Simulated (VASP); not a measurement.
# Al15N15O (a cell with a defect) in VASP: settings compared

Al15N15O (a cell with a defect) is run at these levels: PBE, LDA; tasks: single point.

Everything below comes from runs of VASP 6.6.1. Logs are shortened: lines on timing, memory, paths and dates and some standing lists are left out, and cuts for length are marked.

### Step 1. The cell of the first run

The cell holds a defect, 31 atoms: a = 6.260 Å, b = 6.260 Å, c = 10.035 Å, α = 90.00°, β = 90.00°, γ = 120.00°.

### Step 2. Single point, PBE

Contents of INCAR:

```
PREC     = Accurate       # precision mode
ENCUT    = 520            # plane-wave cutoff, eV
EDIFF    = 1E-6           # SCF threshold, eV
ISMEAR   = 0              # smearing method
SIGMA    = 0.01           # smearing width, eV
LREAL    = Auto         
LASPH    = T              # aspherical terms in the spheres
NELM     = 80             # most SCF steps
ALGO     = Normal         # electronic algorithm
ISIF     = 2              # what is computed and relaxed
LWAVE    = F              # write WAVECAR
LCHARG   = F              # write CHGCAR
GGA      = PE             # functional
NELECT   = 128.0        
NBANDS   = 84             # bands
```

Contents of KPOINTS:

```
Automatic mesh
0
Gamma
  1 1 1
  0.25 0.25 0.25
```

Contents of POSCAR:

```
Al15N15O
1.0
    6.2595139102      0.0000000601      0.0000000000
   -3.1297570100      5.4208980298      0.0000000000
    0.0000000000      0.0000000000     10.0348065900
Al O N
15 1 15
Direct
    0.3344444416      0.1681316650      0.2524672317
    0.3320808783      0.1704081229      0.7488069592
    0.1678026756      0.3348183807      0.9923735199
    0.3343288596      0.6636800228      0.2579964531
    0.1712912760      0.8272506047      0.4968687277
    0.3316228865      0.6620192489      0.7453748659
    0.1688554797      0.8347776202      1.0018885031
    0.8388419754      0.1681532352      0.2579508056
    0.6755292036      0.3313254798      0.4968860989
    0.8404884624      0.1708237878      0.7453671909
    0.6678454185      0.3338653217      1.0018662521
    0.8341016095      0.6683682068      0.2516134167
    0.6630591988      0.8393721642      0.4973812553
    0.8339098963      0.6686846241      0.7470508156
    0.6667688486      0.8359323102      1.0002873650
    0.3472509116      0.1554523015      0.4334051889
    0.1708407910      0.3317652036      0.1864584202
    0.3367072566      0.1658556465      0.9421940507
    0.1698463768      0.3326848618      0.7131457457
    0.3426769383      0.6848798291      0.4377369792
    0.1677088572      0.8326277355      0.1907042779
    0.3349459605      0.6747120409      0.9410343276
    0.1695235191      0.8359357185      0.6881488392
    0.8175429086      0.1596396894      0.4377038584
    0.6698394532      0.3346684032      0.1906731098
    0.8278278117      0.1675639809      0.9410154519
    0.6668051302      0.3331036394      0.6881825685
    0.8330001204      0.6695119260      0.4399411113
    0.6702504095      0.8322169527      0.1879360731
    0.8336862745      0.6688114991      0.9390133847
    0.6688710375      0.8335128805      0.6919909230
```

Potentials or basis: VASP PAW PBE potentials, release 64 (Al, O, N).

Run with:

```bash
$ cat potpaw_PBE.64/Al/POTCAR potpaw_PBE.64/O/POTCAR potpaw_PBE.64/N/POTCAR > POTCAR
$ mpirun -np 1 vasp_std > vasp.out
```

OUTCAR:

```text
PREC = Accurate
   ENCUT = 520
   EDIFF = 1E-6
   ISMEAR = 0
   LREAL = Auto
   LASPH = T
   NELM = 80
   ISIF = 2
   GGA = PE
   NELECT = 128.0

 ion  position               nearest neighbor table
   1  0.334  0.168  0.252-  16 1.82  17 1.89  25 1.92  21 1.92   5 3.07   9 3.07   7 3.10  11 3.10
                             4 3.10   8 3.10  12 3.13  12 3.13   8 3.16   4 3.16   3 3.17
   2  0.332  0.170  0.749-  19 1.80  23 1.91  27 1.91  18 1.94   3 3.02  10 3.08   6 3.08   7 3.12
                            11 3.12  14 3.13  14 3.13   5 3.14   9 3.14   6 3.18  10 3.18
   3  0.168  0.335  0.992-  18 1.90  22 1.91  26 1.91  17 1.95   2 3.02   6 3.05  10 3.05   7 3.13
                            11 3.13  15 3.13  15 3.13  11 3.13   7 3.13   1 3.17   8 3.21   4 3.21
   4  0.334  0.664  0.258-  20 1.81  17 1.94  21 1.94  29 1.95   5 2.98  13 2.99   8 3.10   1 3.10
                            12 3.11  12 3.15   7 3.15  15 3.15   1 3.16   8 3.16   3 3.21
   5  0.171  0.827  0.497-  20 1.80  16 1.89  23 1.92  28 1.92   4 2.98  13 3.04   6 3.06  12 3.07
                             1 3.07   9 3.10  14 3.11   2 3.14   9 3.16  13 3.22
   6  0.332  0.662  0.745-  19 1.81  31 1.91  23 1.91  22 1.96   3 3.05   5 3.06  13 3.07  10 3.07
                             2 3.08  14 3.12  14 3.14  15 3.14   7 3.15   2 3.18  10 3.19
   7  0.169  0.835  0.002-  22 1.87  18 1.89  21 1.89  30 1.92  12 3.09   1 3.10  15 3.11  11 3.12
                             2 3.12   3 3.13   3 3.13  11 3.14  14 3.14  15 3.15   4 3.15   6 3.15
   8  0.839  0.168  0.258-  24 1.81  17 1.94  25 1.94  29 1.95   9 2.98  13 2.99   4 3.10   1 3.10
                            12 3.11  12 3.15  15 3.15  11 3.15   1 3.16   4 3.16   3 3.21
   9  0.676  0.331  0.497-  24 1.80  16 1.89  27 1.92  28 1.92   8 2.98  13 3.04  10 3.05  12 3.07
[... 15 lines left out ...]
  18  0.337  0.166  0.942-   7 1.89  11 1.89   3 1.90   2 1.94
  19  0.170  0.333  0.713-   2 1.80   6 1.81  10 1.81
  20  0.343  0.685  0.438-   5 1.80   4 1.81  13 1.84
  21  0.168  0.833  0.191-   7 1.89  12 1.91   1 1.92   4 1.94
  22  0.335  0.675  0.941-   7 1.87  15 1.89   3 1.91   6 1.96
  23  0.170  0.836  0.688-   6 1.91   2 1.91  14 1.91   5 1.92
  24  0.818  0.160  0.438-   9 1.80   8 1.81  13 1.84
  25  0.670  0.335  0.191-  11 1.89  12 1.91   1 1.92   8 1.94
  26  0.828  0.168  0.941-  11 1.87  15 1.89   3 1.91  10 1.96
  27  0.667  0.333  0.688-  10 1.91  14 1.91   2 1.91   9 1.92
  28  0.833  0.670  0.440-  12 1.89   9 1.92   5 1.92  13 1.93
  29  0.670  0.832  0.188-  15 1.88  12 1.89   8 1.95   4 1.95
  30  0.834  0.669  0.939-  15 1.91  11 1.92   7 1.92  14 1.93
  31  0.669  0.834  0.692-  14 1.87   6 1.91  10 1.91  13 1.95

  LATTYP: Found a hexagonal cell.
 ALAT       =     6.2595139102
 C/A-ratio  =     1.6031287308

  Lattice vectors:

 A1 = (   6.2595139102,   0.0000000601,   0.0000000000)
 A2 = (  -3.1297570100,   5.4208980298,   0.0000000000)
 A3 = (   0.0000000000,   0.0000000000,  10.0348065900)

Analysis of symmetry for initial positions (statically):
=====================================================================
 Subroutine PRICEL returns:
 Original cell was already a primitive cell.

 Routine SETGRP: Setting up the symmetry group for a
[... 176 lines left out ...]
   IALGO  =     38    algorithm
   IMIX   =      4    mixing-type and parameters
     AMIX     =   0.40;   BMIX     =  1.00
     AMIX_MAG =   1.60;   BMIX_MAG =  1.00
  volume/ion in A,a.u.               =      10.98        74.12
  Fermi-wavevector in a.u.,A,eV,Ry     =   1.181511  2.232733 18.993310  1.395969
  Thomas-Fermi vector in A             =   2.317783
   LORBIT       =      0    0 simple, 1 ext, 2 COOP (PROOUT), +10 PAW based schemes
   GGA     = PE    functional components
   LHFCALC =     F    Hartree Fock is set to
   AEXX    =    0.0000 exact exchange contribution
   IVDW    =     0    specifies the selected vdW correction
   LEPSILON=     F    determine dielectric tensor
   LRPA    =     F    only Hartree local field effects (RPA)
 non-spin polarized calculation
 Gauss-broadening in eV      SIGMA  =   0.01
  energy-cutoff  :      520.00
  volume of cell :      340.50
 maximum number of plane-waves:      9148
 NGX is ok and might be reduce to    48

 number of electron     128.0000001 magnetization

 Free energy of the ion-electron system (eV)
  ---------------------------------------------------
  ext. energy  EPLUGINS =         0.00000000
  ---------------------------------------------------
  free energy    TOTEN  =      -216.83354627 eV

  energy without entropy =     -216.83354627  energy(sigma->0) =     -216.83354627

 E-fermi :   6.8717     XC(G=0): -10.7046

 val. band max:        6.8228833260   @ k =   0.2500   0.5000   0.2500
 cond. band min:      10.7825116846   @ k =   0.2500   0.5000   0.2500
 fundamental gap:      3.9596283586
 Fermi energy:         6.8716717509

 k-point     1 :       0.2500    0.2500    0.2500
  band No.  band energies     occupation
      1     -12.3214      2.00000
      2      -9.2561      2.00000
      3      -8.7578      2.00000
      4      -8.6492      2.00000
      5      -8.5321      2.00000
      6      -8.2548      2.00000
[... 463 lines left out ...]
     75      12.5180      0.00000
     76      12.7031      0.00000
 [bands above 76 left out]

------------------------ aborting loop because EDIFF is reached ----------------------------------------

  FORCE on cell =-STRESS in cart. coord.  units (eV):
  Direction    XX          YY          ZZ          XY          YZ          ZX
  --------------------------------------------------------------------------------------
  -------------------------------------------------------------------------------------
  Total       17.1592273     15.1364400     22.8473751     -1.7991891      0.0923730     -0.1779979
  in kB       80.7397601     71.2218863    107.5043504     -8.4657714      0.4346452     -0.8375379
  external PRESSURE =      86.4886656 kB  Pullay stress =       0.0000000 kB

 VOLUME and BASIS-vectors are now :
 -----------------------------------------------------------------------------
  energy-cutoff  :      520.00
  volume of cell :      340.50
      direct lattice vectors                 reciprocal lattice vectors
     6.259513910  0.000000060  0.000000000     0.159756813  0.092235641  0.000000000
    -3.129757010  5.420898030  0.000000000    -0.000000002  0.184471279  0.000000000
     0.000000000  0.000000000 10.034806590     0.000000000  0.000000000  0.099653141

 POSITION                                       TOTAL-FORCE (eV/Angst)
 -----------------------------------------------------------------------------------
      1.56725      0.91142      2.53346         0.078441     -0.045761      0.011473
      1.54533      0.92377      7.51413         0.157029     -0.081249      0.013974
      0.00246      1.81502      9.95828        -0.116573      0.060641      0.008880
      0.01558      3.59774      2.58894         0.113529     -0.045847     -0.019735
     -1.51689      4.48444      4.98598        -0.098872      0.097204      0.016246
      0.00384      3.58874      7.47969         0.108328     -0.075262     -0.014930
[... 23 lines left out ...]
      3.12525      3.62556      9.42282         0.162667     -0.083930      0.000750
      1.57811      4.51839      6.94400        -0.192118      0.117672     -0.128689
 -----------------------------------------------------------------------------------
    total drift:                                0.010016      0.006671      0.000068

  FREE ENERGIE OF THE ION-ELECTRON SYSTEM (eV)
  ---------------------------------------------------
  free  energy   TOTEN  =      -216.8335462707 eV

  energy  without entropy=     -216.8335462707  energy(sigma->0) =     -216.83354627
```

OSZICAR:

```text
N       E                     dE             d eps       ncg     rms          rms(c)
DAV:   1     0.596075369896E+03    0.59608E+03   -0.60606E+04  1008   0.138E+03
DAV:   2    -0.198055152405E+03   -0.79413E+03   -0.76677E+03  1272   0.281E+02
DAV:   3    -0.254516005737E+03   -0.56461E+02   -0.56096E+02  1208   0.806E+01
DAV:   4    -0.255482340104E+03   -0.96633E+00   -0.96225E+00  1216   0.112E+01
DAV:   5    -0.255506821986E+03   -0.24482E-01   -0.24460E-01  1248   0.177E+00    0.344E+01
DAV:   6    -0.216834050817E+03    0.38673E+02   -0.16729E+02  1152   0.373E+01    0.120E+01
DAV:   7    -0.217017812499E+03   -0.18376E+00   -0.60906E+00  1224   0.835E+00    0.817E+00
DAV:   8    -0.216858408831E+03    0.15940E+00   -0.75283E-01  1208   0.317E+00    0.221E+00
DAV:   9    -0.216828836224E+03    0.29573E-01   -0.12778E-01  1248   0.167E+00    0.764E-01
DAV:  10    -0.216831808905E+03   -0.29727E-02   -0.83262E-02  1200   0.937E-01    0.487E-01
DAV:  11    -0.216832825975E+03   -0.10171E-02   -0.11276E-02  1264   0.402E-01    0.240E-01
DAV:  12    -0.216833505535E+03   -0.67956E-03   -0.37442E-03  1184   0.243E-01    0.415E-02
DAV:  13    -0.216833540378E+03   -0.34843E-04   -0.54023E-04  1216   0.849E-02    0.277E-02
DAV:  14    -0.216833541748E+03   -0.13694E-05   -0.26929E-05  1200   0.212E-02    0.168E-02
DAV:  15    -0.216833545460E+03   -0.37127E-05   -0.16459E-05  1216   0.139E-02    0.649E-03
DAV:  16    -0.216833546271E+03   -0.81037E-06   -0.22318E-06   896   0.699E-03
   1 F= -.21683355E+03 E0= -.21683355E+03  d E =-.842327E-13
```

stdout:

```text
POSCAR found type information on POSCAR AlO N
 POSCAR found :  3 types and      31 ions
 scaLAPACK will be used
 LDA part: xc-table for (Slater+PW92), standard interpolation
 POSCAR, INCAR and KPOINTS ok, starting setup
 FFT: planning ... GRIDC
 FFT: planning ... GRID_SOFT
 FFT: planning ... GRID
 WAVECAR not read
 entering main loop
 the old and the new charge density differ
 old charge density:   126.00000 new  128.00000
    0.344E+01
```

Wall time 12 min (1 thread of Intel Xeon 8259CL, shared host); peak memory 0.48 GiB.

What came out:

| Quantity | Value |
| --- | --- |
| Free energy | -216.8335 eV |
| Largest force | 0.284 eV/Å |

Forces on the atoms (eV/Å):
```
Al   0.078 -0.046  0.011
Al   0.157 -0.081  0.014
Al  -0.117  0.061  0.009
Al   0.114 -0.046 -0.020
Al  -0.099  0.097  0.016
Al   0.108 -0.075 -0.015
Al  -0.114  0.073 -0.004
Al   0.098 -0.078 -0.014
Al  -0.138  0.037  0.018
Al   0.121 -0.053 -0.014
Al  -0.115  0.047 -0.005
Al   0.076 -0.044  0.027
Al  -0.057  0.028  0.023
Al   0.157 -0.089 -0.004
Al  -0.108  0.049  0.010
O    0.145 -0.086  0.012
N   -0.190  0.105  0.023
N    0.180 -0.103  0.047
N   -0.245  0.140 -0.032
N    0.119 -0.090 -0.014
N   -0.129  0.097 -0.026
N    0.195 -0.107 -0.029
N   -0.165  0.080  0.094
N    0.137 -0.049 -0.016
N   -0.148  0.075 -0.023
N    0.189 -0.105 -0.025
N   -0.165  0.095  0.090
N    0.095 -0.053 -0.022
N   -0.149  0.087 -0.003
N    0.163 -0.084  0.001
N   -0.192  0.118 -0.129
```

Caveat: the k points lie up to 0.58 Å⁻¹ apart; the cell carries a net charge on a neutralising background, which shifts energy and pressure; the cell is charged against a uniform background, so pressure and absolute levels hang on convention.

### Step 3. Single point, PBE

Contents of INCAR:

```
SYSTEM = Al15N15O
PREC     = Accurate       ! precision mode
ENCUT    = 520            ! plane-wave cutoff, eV
EDIFF    = 1E-6           ! SCF threshold, eV
ISMEAR   = 0              ! smearing method
SIGMA    = 0.01           ! smearing width, eV
LREAL    = Auto         
LASPH    = .True.         ! aspherical terms in the spheres
NELM     = 60             ! most SCF steps
ALGO     = Normal         ! electronic algorithm
ISIF     = 2              ! what is computed and relaxed
LWAVE    = .False.        ! write WAVECAR
LCHARG   = .False.        ! write CHGCAR
GGA      = PE             ! functional
NBANDS   = 84             ! bands
```

KPOINTS is that of step 2.

Contents of POSCAR:

```
Al15N15O
1.0
    6.2595139102      0.0000000601      0.0000000000
   -3.1297570100      5.4208980298      0.0000000000
    0.0000000000      0.0000000000     10.0348065900
Al O N
15 1 15
Direct
    0.3278132277      0.1711629180      0.2515751016
    0.3275126723      0.1712930247      0.7507968260
    0.1631916049      0.3355255509      0.9993389519
    0.3451915778      0.6812959606      0.2445993458
    0.1808955972      0.8504441047      0.5022411625
    0.3289555594      0.6571337862      0.7496087600
    0.1672972490      0.8359597377      1.0006126037
    0.8174578882      0.1537854249      0.2443457441
    0.6486094827      0.3179076534      0.5020462069
    0.8415588369      0.1696675748      0.7497291617
    0.6627950196      0.3316195836      1.0005985059
    0.8350267926      0.6641688819      0.2468237638
    0.6881918235      0.8109564066      0.5163661549
    0.8386167704      0.6600798316      0.7527788600
    0.6672585188      0.8314187848      0.9945406424
    0.3285928003      0.1704040557      0.4355658603
    0.1609801460      0.3377014283      0.1984551871
    0.3299938504      0.1687113300      0.9429895494
    0.1663786289      0.3323179440      0.6969153395
    0.4276494209      0.7983120580      0.4246782996
    0.1681208279      0.8378597798      0.1905590557
    0.3311037798      0.6704534317      0.9423433940
    0.1723637387      0.8349302452      0.6886756852
    0.6998902548      0.0706633453      0.4240645472
    0.6611002378      0.3311597290      0.1905218819
    0.8280876040      0.1675511990      0.9424209975
    0.6637845344      0.3260391506      0.6885641167
    0.8462730836      0.6526256485      0.4393219714
    0.6724041208      0.8265867885      0.1821452701
    0.8340644466      0.6646541419      0.9400924085
    0.6719892800      0.8264193443      0.6983938803
```

Potentials or basis: VASP PAW PBE potentials, release 64 (Al, O, N).

Run with:

```bash
$ cat potpaw_PBE.64/Al/POTCAR potpaw_PBE.64/O/POTCAR potpaw_PBE.64/N/POTCAR > POTCAR
$ mpirun -np 1 vasp_std > vasp.out
```

Wall time 11 min (1 thread of Intel Xeon 8259CL, shared host); peak memory 0.48 GiB.

Results (log left out):

```
Free energy            : -229.6892 eV
Pressure               : 0.1 GPa
Largest force          : 0.264 eV/Å
Band gap on the k mesh : 2.56 eV
```

Forces in eV/Å, atoms in the order of the input:
```
Al   0.078 -0.047 -0.020
Al   0.109 -0.066  0.045
Al  -0.100  0.057  0.002
Al   0.098 -0.117 -0.048
Al  -0.176  0.003  0.005
Al   0.092 -0.096  0.012
Al  -0.111  0.088 -0.017
Al   0.149 -0.031 -0.053
Al  -0.089  0.144  0.016
Al   0.131 -0.035  0.003
Al  -0.135  0.044 -0.014
Al   0.103 -0.063  0.033
Al   0.135 -0.080  0.102
Al   0.149 -0.096 -0.017
Al  -0.132  0.071  0.033
O    0.136 -0.086 -0.015
N   -0.198  0.126  0.002
N    0.175 -0.098  0.036
N   -0.232  0.124 -0.016
N   -0.033 -0.097 -0.073
N   -0.172  0.077  0.029
N    0.194 -0.098 -0.023
N   -0.150  0.061  0.042
N    0.069  0.091  0.018
N   -0.149  0.101  0.026
N    0.193 -0.113 -0.026
N   -0.134  0.118  0.045
N    0.063 -0.031  0.015
N   -0.132  0.061 -0.047
N    0.207 -0.113  0.015
N   -0.138  0.100 -0.110
```

Stress tensor (GPa, compression positive):
```
-0.16 -2.73  0.92
-2.73 -3.33 -0.53
 0.92 -0.53  3.90
```

Levels at points of the mesh, in eV from the valence-band top:
| k point | band 61 | band 62 | band 63 | band 64 | band 65 | band 66 |
| --- | --- | --- | --- | --- | --- | --- |
| (0.25, 0.25, 0.25) | -1.16 | -1.06 | -0.02 | 2.56 | 4.86 | 5.00 |

Caveat: the k points lie up to 0.58 Å⁻¹ apart.

[end of part 1 of 2]
